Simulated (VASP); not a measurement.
**BaTiO3: single point with PBEsol**

BaTiO3:

```xyz
5
Lattice="3.9304 0.0000 0.0000 0.0000 3.9304 0.0000 0.0000 0.0000 3.9591" Properties=species:S:1:pos:R:3 pbc="T T T"
Ba    0.0000    0.0000    0.0126
Ti    1.9652    1.9652    1.9504
O     0.0000    1.9652    2.0359
O     1.9652    0.0000    2.0359
O     1.9652    1.9652    0.0740
```

```
Program                : VASP 6.6.1
Task                   : single point
Functional             : PBEsol
Potentials or basis    : VASP PAW PBE potentials, release 64 (Ba_sv, Ti_sv, O_h)
Cutoff                 : 1340 eV
k mesh                 : 7 × 7 × 7
Occupations            : fermi-dirac, width 0.05 eV
Spin                   : no spin polarisation
Dipole correction      : no
Further INCAR settings : ALGO = Normal; EDIFF = 1e-06; NBANDS = 28
```

```yaml
Pressure: 7.0 GPa
Largest_force: 0.025 eV/Å
Band_gap_on_the_k_mesh: 1.92 eV (least direct gap 2.04 eV)
```

Forces on the atoms (eV/Å):
```
Ba   0.000  0.000  0.025
Ti   0.000  0.000  0.008
O    0.000  0.000 -0.011
O    0.000  0.000 -0.011
O    0.000  0.000 -0.011
```

Levels at points of the mesh, in eV from the valence-band top:
```csv
k point,band 17,band 18,band 19,band 20,band 21,band 22,band 23,band 24
"(0.00, 0.00, 0.00)",-1.14,-0.13,-0.12,-0.12,1.92,2.08,2.08,4.44
```

It took 3.3 min on 1 thread of Intel(R) Xeon(R) Platinum 8259CL CPU @ 2.50GHz (Skylake/Cascade Lake) (shared host), peak memory 0.51 GiB.

Caveat: the cell stands under pressure; the PAW data sets were made with another functional, which shifts forces and pressure a little; spin-orbit coupling is left out, which moves the levels of the heavy elements. PBEsol gaps usually lie below the measured ones, often by a third to a half.
